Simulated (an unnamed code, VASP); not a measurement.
# One calculation of Sc2Al, two programs

```
Sc Al
1.0
     4.85090    0.00000    0.00000
    -2.42545    4.20100    0.00000
     0.00000    0.00000    5.93332
Sc Al
4 2
Direct
  0.00000 0.00000 0.00000
  0.00000 0.00000 0.50000
  0.33333 0.66667 0.75000
  0.66667 0.33333 0.25000
  0.33333 0.66667 0.25000
  0.66667 0.33333 0.75000
```

Change from the starting cell: strain +0.000 along x and y, -0.025 along z, atoms carried along.

Alike in both runs: task single point; functional PBEsol; k mesh 12 × 12 × 8; occupations gaussian, width 0.15 eV; no spin polarisation.

|  | VASP | unnamed code |
| --- | --- | --- |
| version | VASP 6.6.1 | unnamed code |
| potentials or method | VASP PAW PBE potentials, release 64 (Sc_sv, Al) | scalar-relativistic, plane waves, PAW |
| plane-wave cutoff (eV) | 520 | 420 |
| valence electrons in the cell | 50 | 50 |

The unnamed code gave:

| Item | Value |
| --- | --- |
| gap on the k mesh at the Fermi level (eV) | none |
| pressure (GPa) | 1.8 |
| traceless stress, the component that is largest in VASP (GPa) | 2.23 |

Question: What did VASP give for the same quantities?

Answer: gap on the k mesh at the Fermi level (eV): none; pressure (GPa): 1.9; traceless stress, the component that is largest in VASP (GPa): 2.21.

VASP's potentials were made for PBE, not for PBEsol. A gap of «none» marks a metal or a gap that the smearing closes. The functional is the same, so the differences come from potentials, cutoffs and numerics.

Run times:

- unnamed code: 10 s of wall time on 2 threads of an Intel Xeon Platinum 8259CL (Skylake/Cascade Lake), started by `dft run input.yaml --threads 2 --pin off --max-ram 5120MiB --backend cpu --events-out ev --progress --plain --runs-dir out`.

Each time is that of a single run on a host shared with other jobs, which can slow it. A run may also have computed things that aren't shown. The unnamed code was a development build.
